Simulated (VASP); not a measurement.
**ZrTeSe: single point with r2SCAN**

ZrTeSe, a slab with vacuum:

```
Zr Se Te
1.0
     3.92204    0.00000    0.00000
    -1.96102    3.39659    0.00000
     0.00000    0.00000   31.08631
Zr Se Te
1 1 1
Direct
  0.00000 0.00000 0.29377
  0.33333 0.66667 0.34047
  0.66667 0.33333 0.23431
```

| Item | Value |
| --- | --- |
| Program | VASP 6.6.1 |
| Task | single point |
| Functional | r2SCAN |
| Potentials or basis | VASP PAW PBE potentials, release 64 (Zr_sv, Se, Te) |
| Cutoff | 520 eV |
| k mesh | 12 × 12 × 1 |
| Occupations | fermi-dirac, width 0.02 eV |
| Spin | no spin polarisation |

```json
{"Largest force": "0.015 eV/Å", "Band gap on the k mesh": "0.21 eV (least direct gap 0.70 eV)", "Ionisation potential of the upper face": "5.07 eV"}
```

Forces on the atoms (eV/Å):
```
Zr   0.000  0.000  0.010
Se   0.000  0.000  0.005
Te   0.000  0.000 -0.015
```

Levels at points of the mesh, in eV from the valence-band top:
```csv
k point,band 9,band 10,band 11,band 12,band 13,band 14,band 15,band 16
"(0.00, 0.00, 0.00)",-3.19,-1.66,0.00,0.00,0.70,0.70,1.39,4.08
"(0.50, 0.00, 0.00)",-3.13,-3.01,-1.99,-1.28,0.21,2.07,2.39,4.13
```

It took 21 min on 1 thread of Intel(R) Xeon(R) Platinum 8259CL CPU @ 2.50GHz (Skylake/Cascade Lake), with other jobs on the host, peak memory 0.67 GiB.

Caveat: semilocal functionals underestimate gaps, and a narrow one can read as zero; the PAW data sets were made with another functional, which shifts forces and pressure a little; spin-orbit coupling is left out, which moves the levels of the heavy elements.
